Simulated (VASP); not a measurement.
**Ta2Si: relaxation of cell and atoms with PBE**

Crystal: Ta2Si.

```
CELL_PARAMETERS angstrom
3.71675 0.00000 0.00000
-1.85837 3.21880 0.00000
0.00000 0.00000 3.99671
ATOMIC_POSITIONS crystal
Ta 0.33333 0.66667 0.50000
Ta 0.66667 0.33333 0.50000
Si 0.00000 0.00000 0.00000
```

The cell was generated, and may not be a known phase.

```yaml
Program: VASP 6.6.1
Task: relaxation of cell and atoms
Functional: PBE
Potentials_or_basis: VASP PAW PBE potentials, release 64 (Ta_pv, Si)
Cutoff: 500 eV
k_mesh: 6 × 6 × 4
Occupations: gaussian, width 0.1 eV
Spin: no spin polarisation
Dipole_correction: no
Further_INCAR_settings: ALGO = Normal; EDIFF = 1e-07; IBRION = 2; EDIFFG = -0.04; NSW = 90; ISIF = 3
```

| Property | Result |
| --- | --- |
| Relaxed volume | 17.08 Å³/atom |
| Relaxed cell | a = 4.614 Å, b = 4.614 Å, c = 2.780 Å, α = 90.00°, β = 90.00°, γ = 120.00° |
| Space group after relaxing (to 0.1 Å) | P6/mmm (No. 191) |
| Pressure after relaxing | 0.2 GPa |
| Band gap on the k mesh | zero (bands 13 and 14 overlap by 1.97 eV) |

Stress tensor (GPa, compression positive):
```
 0.36  0.00  0.00
 0.00  0.36  0.00
 0.00  0.00 -0.20
```

Final structure:
```cif
data_structure
_symmetry_space_group_name_H-M 'P 1'
_symmetry_Int_Tables_number 1
_cell_length_a 4.6142
_cell_length_b 4.6142
_cell_length_c 2.7796
_cell_angle_alpha 90.000
_cell_angle_beta 90.000
_cell_angle_gamma 120.000
_cell_volume 51.25
loop_
_atom_site_label
_atom_site_type_symbol
_atom_site_fract_x
_atom_site_fract_y
_atom_site_fract_z
_atom_site_occupancy
Ta1 Ta 0.33333 0.66667 0.50000 1
Ta2 Ta 0.66667 0.33333 0.50000 1
Si1 Si 0.00000 0.00000 0.00000 1
```

Levels at points of the mesh, in eV from the Fermi level:
```csv
k point,band 9,band 10,band 11,band 12,band 13,band 14,band 15,band 16,band 17
"(0.00, 0.00, 0.00)",-4.49,-4.21,-2.48,-0.69,-0.69,-0.27,2.07,2.07,4.07
"(0.50, 0.00, 0.00)",-4.50,-3.89,-2.56,-2.00,-1.23,1.61,1.75,1.82,2.95
"(0.00, 0.00, 0.50)",-3.74,-3.74,-2.33,-2.33,-0.82,-0.82,0.93,0.93,1.93
"(0.50, 0.00, 0.50)",-5.10,-3.48,-2.50,-1.29,-1.27,0.13,0.94,2.67,3.75
```

Run time: 4.6 min on 1 thread of Intel Xeon 8481C, on a shared host, peak memory 0.18 GiB.

Caveat: the k points lie up to 0.57 Å⁻¹ apart in the final cell, too coarse for converged energies and pressures of a metal; a cell axis changed by over 15 % at a fixed basis, so the end point is rough; spin-orbit coupling is left out, which moves the levels of the heavy elements.
